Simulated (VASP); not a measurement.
# SbWN (R3m) in VASP: further runs

SbWN is run at these levels: PBE+D3(BJ); tasks: single point.

Everything below comes from runs of VASP 6.6.1. Logs are shortened: lines on timing, memory, paths and dates and some standing lists are left out, and cuts for length are marked.

## 1. The cell of the first run

The structure is trigonal, space group R3m (No. 160). Conventional cell: a = 3.390 Å, b = 3.390 Å, c = 14.915 Å, α = 90.00°, β = 90.00°, γ = 120.00°. Sb (site symmetry 3m) has 4 W at 2.80 to 2.92 Å and 6 N at 3.10 to 3.23 Å and 6 Sb at 3.39 Å within 3.7 Å. Within 2.6 Å of W (site symmetry 3m) lie 3 N at 1.97 Å. Within 2.6 Å of N (site symmetry 3m) lie 3 W at 1.97 Å.

## 2. Single point, PBE+D3(BJ)

Input file INCAR:

```
SYSTEM = SbWN
PREC = Accurate ; ENCUT = 520
EDIFF = 1E-7 ; ISMEAR = 0
SIGMA = 0.1 ; LREAL = .FALSE.
LASPH = .TRUE. ; NELM = 100
ALGO = Fast ; ISIF = 2
LWAVE = .FALSE. ; LCHARG = .TRUE.
GGA = PE ; IVDW = 12
LELF = .TRUE. ; LVHAR = .TRUE.
NBANDS = 19
```

Input file KPOINTS:

```
regular mesh
0
G
  15 15 15
  0 0 0
```

Input file POSCAR:

```
SbWN
1.0
    1.6951837796      0.9787148115      4.9716369928
   -1.6951837796      0.9787148115      4.9716369928
    0.0000000000     -1.9574296230      4.9716369928
Sb W N
1 1 1
Direct
    0.2310437419      0.2310437419      0.2310437419
    0.0432034029      0.0432034029      0.0432034029
    0.7257528553      0.7257528553      0.7257528553
```

Potentials or basis: VASP PAW PBE potentials, release 64 (Sb, W_sv, N).

Run with:

```sh
$ cat potpaw_PBE.64/Sb/POTCAR potpaw_PBE.64/W_sv/POTCAR potpaw_PBE.64/N/POTCAR > POTCAR
$ mpirun -np 1 vasp_std > vasp.out
```

OUTCAR:

```text
SYSTEM = SbWN
   PREC = Accurate
   ENCUT = 520
   EDIFF = 1E-7
   ISMEAR = 0
   LREAL = .FALSE.
   LASPH = .TRUE.
   NELM = 100
   ISIF = 2
   GGA = PE
   IVDW = 12
 IVDW          = 12

 ion  position               nearest neighbor table
   1  0.231  0.231  0.231-   2 2.80   2 2.92   2 2.92   2 2.92
   2  0.043  0.043  0.043-   3 1.97   3 1.97   3 1.97   1 2.80   1 2.92   1 2.92   1 2.92
   3  0.726  0.726  0.726-   2 1.97   2 1.97   2 1.97

  LATTYP: Found a trigonal (rhomboedric) cell.
 ALAT       =     5.3430988309
 COS(alpha) =     0.7986845263

  Lattice vectors:

 A1 = (   1.6951837796,   0.9787148115,   4.9716369928)
 A2 = (  -1.6951837796,   0.9787148115,   4.9716369928)
 A3 = (   0.0000000000,  -1.9574296230,   4.9716369928)

Analysis of symmetry for initial positions (statically):
=====================================================================
 Subroutine PRICEL returns:
 Original cell was already a primitive cell.

 Routine SETGRP: Setting up the symmetry group for a
 trigonal (rhombohedral) supercell.

 Subroutine GETGRP returns: Found  6 space group operations
 (whereof  6 operations were pure point group operations)
 out of a pool of 12 trial point group operations.

The static configuration has the point symmetry C_3v.

Analysis of symmetry for dynamics (positions and initial velocities):
=====================================================================
 Subroutine PRICEL returns:
 Original cell was already a primitive cell.

 Routine SETGRP: Setting up the symmetry group for a
 trigonal (rhombohedral) supercell.

 Subroutine GETGRP returns: Found  6 space group operations
 (whereof  6 operations were pure point group operations)
 out of a pool of 12 trial point group operations.

The dynamic configuration has the point symmetry C_3v.

 Subroutine INISYM returns: Found  6 space group operations
 (whereof  6 operations are pure point group operations),
 and found     1 'primitive' translations

----------------------------------------------------------------------------------------

                                     Primitive cell

  volume of cell :      49.4907

  direct lattice vectors                    reciprocal lattice vectors
     1.695183780  0.978714811  4.971636993     0.294953271  0.170291350  0.067046998
    -1.695183780  0.978714811  4.971636993    -0.294953271  0.170291350  0.067046998
     0.000000000 -1.957429623  4.971636993     0.000000000 -0.340582700  0.067046998

[... 84 lines left out ...]
   NELM   =    100;   NELMIN=  2; NELMDL= -5     # of ELM steps
   EDIFF  = 0.1E-06   stopping-criterion for ELM
   LREAL  =      F    real-space projection
   EDIFFG = 0.1E-05   stopping-criterion for IOM
   NSW    =      0    number of steps for IOM
   IBRION =     -1    ionic relax: 0-MD 1-quasi-New 2-CG
   NFREE  =      0    steps in history (QN), initial steepest desc. (CG)
   ISIF   =      2    stress and relaxation
   ISYM   =      2    0-nonsym 1-usesym 2-fastsym
   POTIM  = 0.5000    time-step for ionic-motion
   TEBEG  =    0.0;   TEEND  =   0.0 temperature during run
   PSTRESS=    0.0 pullay stress
   NELECT =      24.0000    total number of electrons
   NUPDOWN=      -1.0000    fix difference up-down
   EMIN   =  10.00;   EMAX   =-10.00  energy-range for DOS
   EFERMI =   0.00;   METHOD = LEGACY
   ISMEAR =     0;   SIGMA  =   0.10  broadening in eV -4-tet -1-fermi 0-gaus
   EFERMI_NEDOS =   21; number of points for ismear=-14 and -15
   IALGO  =     68    algorithm
   IMIX   =      4    mixing-type and parameters
     AMIX     =   0.40;   BMIX     =  1.00
     AMIX_MAG =   1.60;   BMIX_MAG =  1.00
  volume/ion in A,a.u.               =      16.50       111.33
  Fermi-wavevector in a.u.,A,eV,Ry     =   1.286187  2.430541 22.507797  1.654276
  Thomas-Fermi vector in A             =   2.418276
   LORBIT       =      0    0 simple, 1 ext, 2 COOP (PROOUT), +10 PAW based schemes
   GGA     = PE    functional components
   LHFCALC =     F    Hartree Fock is set to
   AEXX    =    0.0000 exact exchange contribution
   IVDW    =    12    specifies the selected vdW correction
   LEPSILON=     F    determine dielectric tensor
   LRPA    =     F    only Hartree local field effects (RPA)
 non-spin polarized calculation
 RMM-DIIS sequential band-by-band and
 Gauss-broadening in eV      SIGMA  =   0.10
  energy-cutoff  :      520.00
  volume of cell :       49.49
 maximum number of plane-waves:      1353
   NGX = 19   NGY = 19   NGZ = 19

 number of electron      24.0000000 magnetization

 Free energy of the ion-electron system (eV)
  ---------------------------------------------------
  ext. energy  EPLUGINS =         0.00000000
  ---------------------------------------------------
  free energy    TOTEN  =       -25.06995831 eV

  energy without entropy =      -25.06345457  energy(sigma->0) =      -25.06670644

 E-fermi :   9.3038     XC(G=0): -11.5541

 val. band max:        9.2993340245   @ k =  -0.2667   0.2667   0.1333
 cond. band min:       9.3096536863   @ k =  -0.1333  -0.4667   0.0667
 fundamental gap:      0.0103196618
 Fermi energy:         9.3037541450

 k-point     1 :       0.0000    0.0000    0.0000
  band No.  band energies     occupation
      1     -65.3253      2.00000
      2     -29.6071      2.00000
      3     -29.6071      2.00000
      4     -29.4743      2.00000
      5      -7.2982      2.00000
      6      -1.9382      2.00000
[... 505 lines left out ...]
      6      -1.6279      2.00000
[... 11 lines left out ...]
     18      15.3254      0.00000
     19      17.9770      0.00000

 [... further k-points ...]

------------------------ aborting loop because EDIFF is reached ----------------------------------------

 Edisp (eV)   -1.32838

 E8    (eV) :    -0.6073

  FORCE on cell =-STRESS in cart. coord.  units (eV):
  Direction    XX          YY          ZZ          XY          YZ          ZX
  --------------------------------------------------------------------------------------
  -------------------------------------------------------------------------------------
  Total       0.27965     0.27965    -0.03443     0.00000     0.00000     0.00000
  in kB       9.05326     9.05326    -1.11454     0.00000     0.00000     0.00000
  external pressure =        5.66 kB  Pullay stress =        0.00 kB

 VOLUME and BASIS-vectors are now :
 -----------------------------------------------------------------------------
  energy-cutoff  :      520.00
  volume of cell :       49.49
      direct lattice vectors                 reciprocal lattice vectors
     1.695183780  0.978714811  4.971636993     0.294953271  0.170291350  0.067046998
    -1.695183780  0.978714811  4.971636993    -0.294953271  0.170291350  0.067046998
     0.000000000 -1.957429623  4.971636993     0.000000000 -0.340582700  0.067046998

 POSITION                                       TOTAL-FORCE (eV/Angst)
 -----------------------------------------------------------------------------------
      0.00000      0.00000      3.44600         0.000000     -0.000000     -0.007998
      0.00000      0.00000      0.64437         0.000000      0.000000     -0.023942
      0.00000      0.00000     10.82454         0.000000      0.000000      0.031940
 -----------------------------------------------------------------------------------
    total drift:                                0.000000      0.000000      0.000035

  FREE ENERGIE OF THE ION-ELECTRON SYSTEM (eV)
  ---------------------------------------------------
  free  energy   TOTEN  =       -26.3983417828 eV

  energy  without entropy=      -26.3918380417  energy(sigma->0) =      -26.39508991
```

Run time: 5.4 min. Hardware: 1 thread of Intel Xeon 6975P-C (Granite Rapids), shared host; peak memory 0.52 GiB.

What came out:

| Item | Value |
| --- | --- |
| Free energy | -26.3983 eV |
| Pressure | 0.6 GPa |
| Largest force | 0.032 eV/Å |
| Band gap on the k mesh | zero (bands 12 and 13 overlap by 1.80 eV) |
| Dispersion energy per atom | -0.443 eV |

Forces in eV/Å, atoms in the order of the input:
```
Sb   0.000  0.000 -0.008
W    0.000  0.000 -0.024
N    0.000  0.000  0.032
```

Levels at points of the mesh, in eV from the Fermi level:
```csv
k point,band 10,band 11,band 12,band 13,band 14,band 15
"(0.00, 0.00, 0.00)",-0.24,-0.24,0.50,1.38,2.78,4.68
```

Caveat: spin-orbit coupling is left out, which moves the levels of the heavy elements.

## 3. Single point, PBE+D3(BJ)

Input file INCAR:

```
SYSTEM = SbWN
ALGO = Fast
EDIFF = 1E-7
ENCUT = 520
GGA = PE
ISIF = 2
ISMEAR = -1
IVDW = 12
LASPH = .TRUE.
LCHARG = .FALSE.
LREAL = .FALSE.
LWAVE = .FALSE.
NBANDS = 19
NELM = 100
PREC = Accurate
SIGMA = 0.15
```

Input file KPOINTS:

```
k-points
0
G
  15 15 15
  0 0 0
```

Input file POSCAR:

```
SbWN
1.0
    1.6953169651      0.9787917062      4.9797551593
   -1.6953169651      0.9787917062      4.9797551593
    0.0000000000     -1.9575834123      4.9797551593
Sb W N
1 1 1
Direct
    0.2309951099      0.2309951099      0.2309951099
    0.0432601017      0.0432601017      0.0432601017
    0.7257447884      0.7257447884      0.7257447884
```

Potentials or basis: VASP PAW PBE potentials, release 64 (Sb, W_sv, N).

Run with:

```sh
$ cat potpaw_PBE.64/Sb/POTCAR potpaw_PBE.64/W_sv/POTCAR potpaw_PBE.64/N/POTCAR > POTCAR
$ mpirun -np 1 vasp_std > vasp.out
```

Run time: 13 min. Hardware: 1 thread of Intel Xeon Platinum 8488C (Sapphire Rapids), shared host; peak memory 0.53 GiB.

It converged, with:

```yaml
Free_energy: -26.4485 eV
Pressure: 0.6 GPa
Largest_force: 0.032 eV/Å
Band_gap_on_the_k_mesh: zero (bands 12 and 13 overlap by 1.81 eV)
Dispersion_energy_per_atom: -0.442 eV
```

Forces in eV/Å, atoms in the order of the input:
```
Sb   0.000  0.000 -0.009
W    0.000  0.000 -0.023
N    0.000  0.000  0.032
```

Stress tensor (GPa, compression positive):
```
 0.89  0.00  0.00
 0.00  0.89  0.00
 0.00  0.00 -0.10
```

Levels at points of the mesh, in eV from the Fermi level:
```csv
k point,band 10,band 11,band 12,band 13,band 14,band 15
"(0.00, 0.00, 0.00)",-0.25,-0.25,0.48,1.37,2.76,4.67
```

Caveat: spin-orbit coupling is left out, which moves the levels of the heavy elements.
